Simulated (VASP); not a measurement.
# Zr3WS2 (an interface model) in VASP: single point with LDA

Aim: the single point of Zr3WS2 (an interface model) with LDA.

All numbers are computed with VASP 6.6.1; they aren't measurements. Logs are shortened: lines on timing, memory, paths and dates and some standing lists are left out, and cuts for length are marked.

**1. The cell of the first run**

The cell holds layers of an interface, 6 atoms: a = 3.126 Å, b = 3.126 Å, c = 24.894 Å, α = 90.00°, β = 90.00°, γ = 120.00°.

**2. Single point, LDA**

Input file INCAR:

```
PREC     = Accurate       # precision mode
ENCUT    = 400            # plane-wave cutoff, eV
EDIFF    = 1E-6           # SCF threshold, eV
ISMEAR   = 1              # smearing method
SIGMA    = 0.1            # smearing width, eV
LREAL    = F              # projectors in reciprocal space
LASPH    = T              # aspherical terms in the spheres
NELM     = 120            # most SCF steps
ALGO     = Normal         # electronic algorithm
ISIF     = 2              # what is computed and relaxed
LWAVE    = F              # write WAVECAR
LCHARG   = F              # write CHGCAR
LDIPOL   = T            
IDIPOL   = 3            
DIPOL    = 0.5 0.5 0.517
GGA      = CA             # functional
NBANDS   = 40             # bands
GGA_COMPAT= F            
NELMDL   = -8
```

Input file KPOINTS:

```
regular mesh
0
Gamma
  8 8 1
```

Input file POSCAR:

```
Zr3WS2
1.0
    3.1258061386      0.0000000000      0.0000000000
   -1.5629030693      2.7070275233      0.0000000000
    0.0000000000      0.0000000000     24.8940815887
Zr S W
3 2 1
Direct
    0.3333333333      0.6666666667      0.2811913336
    0.6666666667      0.3333333333      0.3796174526
    0.3333333333      0.6666666667      0.4833811602
    0.3333333333      0.6666666667      0.5891408450
    0.3333333333      0.6666666667      0.7159070172
    1.0000000000      0.0000000000      0.6533611661
```

Potentials or basis: VASP PAW LDA potentials, release 64 (Zr_sv, S, W_sv).

Started as:

```sh
cat potpaw_LDA.64/Zr_sv/POTCAR potpaw_LDA.64/S/POTCAR potpaw_LDA.64/W_sv/POTCAR > POTCAR
mpirun -np 1 vasp_std > vasp.out
```

OUTCAR:

```text
PREC = Accurate
   ENCUT = 400
   EDIFF = 1E-6
   ISMEAR = 1
   LREAL = F
   LASPH = T
   NELM = 120
   ISIF = 2
   GGA = CA
   NELMDL = -8

 ion  position               nearest neighbor table
   1  0.333  0.667  0.281-   2 3.04   2 3.04   2 3.04
   2  0.667  0.333  0.380-   1 3.04   1 3.04   1 3.04   3 3.15   3 3.15   3 3.15
   3  0.333  0.667  0.483-   4 2.63   2 3.15   2 3.15   2 3.15
   4  0.333  0.667  0.589-   6 2.41   6 2.41   6 2.41   3 2.63
   5  0.333  0.667  0.716-   6 2.38   6 2.38   6 2.38
   6  0.000  0.000  0.653-   5 2.38   5 2.38   5 2.38   4 2.41   4 2.41   4 2.41

  LATTYP: Found a hexagonal cell.
 ALAT       =     3.1258061386
 C/A-ratio  =     7.9640516670

  Lattice vectors:

 A1 = (   3.1258061386,   0.0000000000,   0.0000000000)
 A2 = (  -1.5629030693,   2.7070275233,   0.0000000000)
 A3 = (   0.0000000000,   0.0000000000,  24.8940815887)

Analysis of symmetry for initial positions (statically):
=====================================================================
 Subroutine PRICEL returns:
 Original cell was already a primitive cell.

 Routine SETGRP: Setting up the symmetry group for a
 hexagonal supercell.

 Subroutine GETGRP returns: Found  6 space group operations
 (whereof  6 operations were pure point group operations)
 out of a pool of 24 trial point group operations.

The static configuration has the point symmetry C_3v.

Analysis of symmetry for dynamics (positions and initial velocities):
=====================================================================
 Subroutine PRICEL returns:
 Original cell was already a primitive cell.

 Routine SETGRP: Setting up the symmetry group for a
 hexagonal supercell.

 Subroutine GETGRP returns: Found  6 space group operations
 (whereof  6 operations were pure point group operations)
 out of a pool of 24 trial point group operations.

The dynamic configuration has the point symmetry C_3v.

 Subroutine INISYM returns: Found  6 space group operations
 (whereof  6 operations are pure point group operations),
 and found     1 'primitive' translations

----------------------------------------------------------------------------------------

                                     Primitive cell

  volume of cell :     210.6448

  direct lattice vectors                    reciprocal lattice vectors
     3.125806139  0.000000000  0.000000000     0.319917473  0.184704439  0.000000000
    -1.562903069  2.707027523  0.000000000     0.000000000  0.369408878  0.000000000
     0.000000000  0.000000000 24.894081589     0.000000000  0.000000000  0.040170191

  length of vectors
     3.125806139  3.125806139 24.894081589     0.369408878  0.369408878  0.040170191

  position of ions in fractional coordinates (direct lattice)
     0.333333333  0.666666667  0.281191334
     0.666666667  0.333333333  0.379617453
     0.333333333  0.666666667  0.483381160
     0.333333333  0.666666667  0.589140845
     0.333333333  0.666666667  0.715907017
     0.000000000  0.000000000  0.653361166

  ion indices of the primitive-cell ions
   primitive index   ion index
                 1           1
                 2           2
                 3           3
                 4           4
                 5           5
                 6           6

----------------------------------------------------------------------------------------

 KPOINTS: regular mesh

Automatic generation of k-mesh.
 Grid dimensions read from file:
 generate k-points for:    8    8    1

 Generating k-lattice:

  Cartesian coordinates                     Fractional coordinates (reciprocal lattice)
     0.039989684  0.023088055  0.000000000     0.125000000  0.000000000  0.000000000
     0.000000000  0.046176110  0.000000000     0.000000000  0.125000000  0.000000000
     0.000000000  0.000000000  0.040170191     0.000000000  0.000000000  1.000000000

  Length of vectors
     0.046176110  0.046176110  0.040170191

  Shift w.r.t. Gamma in fractional coordinates (k-lattice)
     0.000000000  0.000000000  0.000000000

 Subroutine IBZKPT returns following result:
 ===========================================

 Found     10 irreducible k-points:

 Following reciprocal coordinates:
            Coordinates               Weight
  0.000000  0.000000  0.000000      1.000000
  0.125000  0.000000  0.000000      6.000000
  0.250000  0.000000  0.000000      6.000000
  0.375000  0.000000  0.000000      6.000000
  0.500000  0.000000  0.000000      3.000000
  0.125000  0.125000  0.000000      6.000000
  0.250000  0.125000  0.000000     12.000000
  0.375000  0.125000  0.000000     12.000000
  0.250000  0.250000  0.000000      6.000000
  0.375000  0.250000  0.000000      6.000000
   k-points           NKPTS =     10   k-points in BZ     NKDIM =     10   number of bands    NBANDS=     40
   number of dos      NEDOS =    301   number of ions     NIONS =      6
   total plane-waves  NPLWV =  64800
   dimension x,y,z NGX =    20 NGY =   20 NGZ =  162
   dimension x,y,z NGXF=    40 NGYF=   40 NGZF=  324
   ions per type =               3   2   1
   NGX,Y,Z   is equivalent  to a cutoff of  10.64, 10.64, 10.82 a.u.
   NGXF,Y,Z  is equivalent  to a cutoff of  21.27, 21.27, 21.64 a.u.
 SYSTEM =  unknown system
   PREC   = accura    normal or accurate (medium, high low for compatibility)
   ISTART =      0    job   : 0-new  1-cont  2-samecut
   ICHARG =      2    charge: 1-file 2-atom 10-const
   ISPIN  =      1    spin polarized calculation?
   LNONCOLLINEAR =      F non collinear calculations
   LSORBIT =      F    spin-orbit coupling
   LASPH  =      T    aspherical Exc in radial PAW
   ENCUT  =  400.0 eV  29.40 Ry    5.42 a.u.   5.10  5.10 40.60*2*pi/ulx,y,z
   NELM   =    120;   NELMIN=  2; NELMDL= -8     # of ELM steps
   EDIFF  = 0.1E-05   stopping-criterion for ELM
   LREAL  =      F    real-space projection
   EDIFFG = 0.1E-04   stopping-criterion for IOM
   NSW    =      0    number of steps for IOM
   IBRION =     -1    ionic relax: 0-MD 1-quasi-New 2-CG
   NFREE  =      0    steps in history (QN), initial steepest desc. (CG)
   ISIF   =      2    stress and relaxation
   ISYM   =      2    0-nonsym 1-usesym 2-fastsym
   POTIM  = 0.5000    time-step for ionic-motion
   TEBEG  =    0.0;   TEEND  =   0.0 temperature during run
   PSTRESS=    0.0 pullay stress
   NELECT =      62.0000    total number of electrons
   NUPDOWN=      -1.0000    fix difference up-down
   EMIN   =  10.00;   EMAX   =-10.00  energy-range for DOS
   EFERMI =   0.00;   METHOD = LEGACY
   ISMEAR =     1;   SIGMA  =   0.10  broadening in eV -4-tet -1-fermi 0-gaus
   EFERMI_NEDOS =   21; number of points for ismear=-14 and -15
   IALGO  =     38    algorithm
   IMIX   =      4    mixing-type and parameters
     AMIX     =   0.40;   BMIX     =  1.00
     AMIX_MAG =   1.60;   BMIX_MAG =  1.00
  volume/ion in A,a.u.               =      35.11       236.92
  Fermi-wavevector in a.u.,A,eV,Ry     =   1.088985  2.057883 16.134982  1.185888
  Thomas-Fermi vector in A             =   2.225178
   LORBIT       =      0    0 simple, 1 ext, 2 COOP (PROOUT), +10 PAW based schemes
   GGA     = CA    functional components
   LHFCALC =     F    Hartree Fock is set to
   AEXX    =    0.0000 exact exchange contribution
   IVDW    =     0    specifies the selected vdW correction
   LEPSILON=     F    determine dielectric tensor
   LRPA    =     F    only Hartree local field effects (RPA)
 non-spin polarized calculation
 Methfessel and Paxton  Order N= 1 SIGMA  =   0.10
  energy-cutoff  :      400.00
  volume of cell :      210.64
 maximum number of plane-waves:      3865
   NGX = 11   NGY = 11   NGZ = 81

 dipolmoment           0.000000      0.000000     -0.012791 electrons x Angstroem

 number of electron      62.0000007 magnetization

 dipolmoment           0.000000      0.000000      0.008873 electrons x Angstroem

 Free energy of the ion-electron system (eV)
  ---------------------------------------------------
  ext. energy  EPLUGINS =         0.00000000
  ---------------------------------------------------
  free energy    TOTEN  =       -52.89184376 eV

  energy without entropy =      -52.89457399  energy(sigma->0) =      -52.89275383

 E-fermi :   2.9218     XC(G=0):  -6.9833

 val. band max:        2.9071168369   @ k =   0.2500   0.0000   0.0000
 cond. band min:       2.9293284519   @ k =   0.0000   0.0000   0.0000
 fundamental gap:      0.0222116150
 Fermi energy:         2.9218364774

 k-point     1 :       0.0000    0.0000    0.0000
  band No.  band energies     occupation
      1     -71.6936      2.00000
      2     -45.4405      2.00000
      3     -45.3405      2.00000
      4     -45.0033      2.00000
      5     -36.2397      2.00000
      6     -36.0455      2.00000
[... 32 lines left out ...]
     39       4.5158     -0.00000
     40       4.8931     -0.00000

 k-point     2 :       0.1250    0.0000    0.0000
  band No.  band energies     occupation
      1     -71.6903      2.00000
      2     -45.4205      2.00000
      3     -45.3213      2.00000
      4     -44.9864      2.00000
      5     -36.2284      2.00000
      6     -36.1076      2.00000
[... 32 lines left out ...]
     39       4.5795     -0.00000
     40       4.9147     -0.00000

 k-point     3 :       0.2500    0.0000    0.0000
  band No.  band energies     occupation
      1     -71.6823      2.00000
      2     -45.3718      2.00000
      3     -45.2745      2.00000
      4     -44.9453      2.00000
      5     -36.2550      2.00000
      6     -36.2009      2.00000
[... 32 lines left out ...]
     39       5.3754      0.00000
     40       5.4334      0.00000

 k-point     4 :       0.3750    0.0000    0.0000
  band No.  band energies     occupation
      1     -71.6743      2.00000
      2     -45.3225      2.00000
      3     -45.2270      2.00000
      4     -44.9039      2.00000
      5     -36.3989      2.00000
      6     -36.1732      2.00000
[... 32 lines left out ...]
     39       5.6803      0.00000
     40       6.3005      0.00000

 k-point     5 :       0.5000    0.0000    0.0000
  band No.  band energies     occupation
      1     -71.6709      2.00000
      2     -45.3019      2.00000
      3     -45.2071      2.00000
      4     -44.8867      2.00000
      5     -36.4575      2.00000
      6     -36.1617      2.00000
[... 32 lines left out ...]
     39       5.9959      0.00000
     40       6.5662      0.00000

 k-point     6 :       0.1250    0.1250    0.0000
  band No.  band energies     occupation
      1     -71.6846      2.00000
      2     -45.3861      2.00000
      3     -45.2883      2.00000
      4     -44.9574      2.00000
      5     -36.2091      2.00000
      6     -36.2053      2.00000
[... 32 lines left out ...]
     39       5.1434      0.00000
     40       5.3082      0.00000

 k-point     7 :       0.2500    0.1250    0.0000
  band No.  band energies     occupation
      1     -71.6766      2.00000
      2     -45.3370      2.00000
      3     -45.2410      2.00000
      4     -44.9161      2.00000
      5     -36.3359      2.00000
      6     -36.1814      2.00000
[... 32 lines left out ...]
     39       5.4174      0.00000
     40       5.5794      0.00000

 k-point     8 :       0.3750    0.1250    0.0000
  band No.  band energies     occupation
      1     -71.6709      2.00000
      2     -45.3020      2.00000
      3     -45.2072      2.00000
      4     -44.8866      2.00000
      5     -36.4258      2.00000
      6     -36.1759      2.00000
[... 32 lines left out ...]
     39       5.8761      0.00000
     40       6.3460      0.00000

 k-point     9 :       0.2500    0.2500    0.0000
  band No.  band energies     occupation
      1     -71.6709      2.00000
      2     -45.3021      2.00000
      3     -45.2072      2.00000
      4     -44.8866      2.00000
      5     -36.3818      2.00000
      6     -36.2215      2.00000
[... 32 lines left out ...]
     39       5.4054      0.00000
     40       6.1617      0.00000

 k-point    10 :       0.3750    0.2500    0.0000
  band No.  band energies     occupation
      1     -71.6686      2.00000
      2     -45.2875      2.00000
      3     -45.1931      2.00000
      4     -44.8744      2.00000
      5     -36.3863      2.00000
      6     -36.2694      2.00000
[... 32 lines left out ...]
     39       5.5479      0.00000
     40       6.6092      0.00000

------------------------ aborting loop because EDIFF is reached ----------------------------------------

 vacuum level on the upper side and lower side of the slab       (xc-potential included)        -0.138        -0.375

  FORCE on cell =-STRESS in cart. coord.  units (eV):
  Direction    XX          YY          ZZ          XY          YZ          ZX
  --------------------------------------------------------------------------------------
  -------------------------------------------------------------------------------------
  Total       -1.7661527     -1.7661527      0.2203069      0.0000000      0.0000000     -0.0000000
  in kB      -13.4334640    -13.4334640      1.6756675      0.0000000      0.0000000     -0.0000000
  external PRESSURE =      -8.3970868 kB  Pullay stress =       0.0000000 kB

 VOLUME and BASIS-vectors are now :
 -----------------------------------------------------------------------------
  energy-cutoff  :      400.00
  volume of cell :      210.64
      direct lattice vectors                 reciprocal lattice vectors
     3.125806139  0.000000000  0.000000000     0.319917473  0.184704439  0.000000000
    -1.562903069  2.707027523  0.000000000     0.000000000  0.369408878  0.000000000
     0.000000000  0.000000000 24.894081589     0.000000000  0.000000000  0.040170191

 POSITION                                       TOTAL-FORCE (eV/Angst)
 -----------------------------------------------------------------------------------
     -0.00000      1.80469      7.00000        -0.000000      0.000000     -0.007372
      1.56290      0.90234      9.45023        -0.000000      0.000000     -0.024915
     -0.00000      1.80469     12.03333         0.000000     -0.000000     -0.006306
     -0.00000      1.80469     14.66612         0.000000     -0.000000     -0.033338
     -0.00000      1.80469     17.82185        -0.000000     -0.000000      0.038015
      0.00000      0.00000     16.26483        -0.000000     -0.000000      0.033917
 -----------------------------------------------------------------------------------
    total drift:                               -0.000000     -0.000000      0.000690

  FREE ENERGIE OF THE ION-ELECTRON SYSTEM (eV)
  ---------------------------------------------------
  free  energy   TOTEN  =       -52.8918437567 eV

  energy  without entropy=      -52.8945739875  energy(sigma->0) =      -52.89275383

 vacuum level on the upper side and lower side of the slab         7.488         7.233
```

Wall time 2.9 min (1 thread of Intel Xeon 8481C, shared host); peak memory 0.23 GiB.

Results:

```yaml
Free_energy: -52.8918 eV
Largest_force: 0.038 eV/Å
Band_gap_on_the_k_mesh: zero (bands 31 and 32 overlap by 1.14 eV)
```

Forces on the atoms (eV/Å):
```
Zr   0.000  0.000 -0.007
Zr   0.000  0.000 -0.025
Zr   0.000  0.000 -0.006
S    0.000  0.000 -0.033
S    0.000  0.000  0.038
W    0.000  0.000  0.034
```

Caveat: spin-orbit coupling is left out, which moves the levels of the heavy elements.

The gap in the log of VASP goes by the Fermi energy; the results here count the filled bands.